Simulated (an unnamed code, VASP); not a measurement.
Te in VASP and in the unnamed code

```xyz
2
Lattice="4.1111 0.0000 0.0000 -2.0556 3.5603 0.0000 0.0000 0.0000 4.4091" Properties=species:S:1:pos:R:3 pbc="T T T"
Te    0.0000    2.3735    1.1023
Te    2.0556    1.1868    3.3068
```

Alike in both runs: functional revPBE; k mesh 11 × 11 × 6; occupations fermi-dirac, width 0.1 eV; no spin polarisation.

The unnamed code relaxed the structure, and its values are those at the end. VASP's run is a single point on that final structure, the one shown.

```csv
,VASP,unnamed code
version,VASP 6.6.1,unnamed code
potentials or method,"VASP PAW PBE potentials, release 64 (Te)","plane waves (420 eV) with PAW, scalar-relativistic"
plane-wave cutoff (eV),520,420
valence electrons in the cell,12,32
```

|  | VASP | unnamed code | unnamed code less VASP |
| --- | --- | --- | --- |
| pressure (GPa) | 0.0 | 0.0 | +0.08 |

VASP's potentials were made for PBE, not for revPBE. The functional is the same, so the differences come from potentials, cutoffs and numerics. VASP's potentials hold 12 valence electrons a cell and the unnamed code's 32, so a difference there can come from the potentials and not from the codes.

Neither program's run includes spin-orbit coupling.
